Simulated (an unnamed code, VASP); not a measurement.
## Na4Y3N: VASP beside the unnamed code

```
Na Y N
1.0
     5.43761    0.00000    0.00000
     0.00000    5.43761    0.00000
     0.00000    0.00000    5.43761
Na Y N
4 3 1
Direct
  0.50000 0.50000 0.50000
  0.00000 0.50000 0.50000
  0.50000 0.00000 0.50000
  0.50000 0.50000 0.00000
  0.50000 0.00000 0.00000
  0.00000 0.50000 0.00000
  0.00000 0.00000 0.50000
  0.00000 0.00000 0.00000
```

Alike in both runs: task relaxation of cell and atoms; functional PBE; k mesh 4 × 4 × 4; occupations gaussian, width 0.1 eV; no spin polarisation.

|  | VASP | unnamed code |
| --- | --- | --- |
| version | VASP 6.6.1 | unnamed code |
| potentials or method | VASP PAW PBE potentials, release 64 (Na_pv, Y_sv, N), cutoff 600 eV | scalar-relativistic, plane waves, PAW |
| valence electrons in the cell | 66 | 74 |

```csv
,VASP,unnamed code,unnamed code less VASP
"gap on the k mesh at the Fermi level, each at its own relaxed structure (eV)",none,none,-
relaxed volume (Å³/atom),25.44,25.09,-0.352
relaxed cell length with the largest relative difference (Å),5.882,5.855,-0.0273
```

A gap of «none» marks a metal or a gap that the smearing closes. VASP's potentials hold 66 valence electrons a cell and the unnamed code's 74, so a difference there can come from the potentials and not from the codes.

Noted on VASP's run: the volume moved by over 15 %.

How long it took:

|  | VASP | unnamed code |
| --- | --- | --- |
| wall time | not given | 20 s |
| run on | 1 core | 1 thread |
| processor | Intel Xeon 6975P-C (Granite Rapids) | Arm Neoverse V2 |
| launch command | `mpirun -np 1 vasp_std > vasp.out` | `dft run input.yaml --threads 1 --pin off --max-ram 2560MiB --backend cpu --events-out ev --progress --plain --runs-dir out` |

Each run was timed once on a shared host, so it is rough. The unnamed code's time covers its whole relaxation, of 5 steps. The unnamed code was a development build.
